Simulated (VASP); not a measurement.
Set up this calculation in VASP 6.6.1, as the native input.

| Item | Value |
| --- | --- |
| Task | single point |
| Functional | PBEsol |
| Potentials or basis | VASP PAW PBE potentials, release 64 (Cr_pv) |
| Cutoff | 520 eV |
| k mesh | 20 × 20 × 20 |
| Occupations | gaussian, width 0.1 eV |
| Spin | no spin polarisation |
| Dipole correction | no |
| Further INCAR settings | ALGO = Normal; EDIFF = 1e-07; NBANDS = 12 |

The structure of Cr lies in POSCAR:

```
Cr
1.0
   -1.3721129324      1.3721129324      1.3721129324
    1.3721129324     -1.3721129324      1.3721129324
    1.3721129324      1.3721129324     -1.3721129324
Cr
1
Direct
    0.0000000000      0.0000000000      0.0000000000
```

These files were run (other wordings do the same):

INCAR

```
SYSTEM = Cr
ALGO = Normal ; EDIFF = 1E-7
ENCUT = 520 ; GGA = PS
ISIF = 2 ; ISMEAR = 0
LASPH = .TRUE. ; LCHARG = .FALSE.
LREAL = .FALSE. ; LWAVE = .FALSE.
NBANDS = 12 ; NELM = 100
PREC = Accurate ; SIGMA = 0.1
```

KPOINTS

```
k-points
0
G
  20 20 20
  0 0 0
```

Potentials or basis: VASP PAW PBE potentials, release 64 (Cr_pv).

The run is started by

```bash
$ cat potpaw_PBE.64/Cr_pv/POTCAR > POTCAR
$ mpirun -np 1 vasp_std > vasp.out
```

It gave:

```json
{"Pressure": "24.5 GPa", "Band gap on the k mesh": "zero (bands 6 and 7 overlap by 3.95 eV)"}
```

Caveat: the cell stands under pressure; an empty level that is flat over the whole mesh can mark a ghost state of the potentials, or a narrow d or f band; the PAW data sets were made with another functional, which shifts forces and pressure a little; the run has no spin polarisation.

It took 42 s on 1 thread of Intel Xeon 8259CL, on a shared host, peak memory 0.15 GiB.
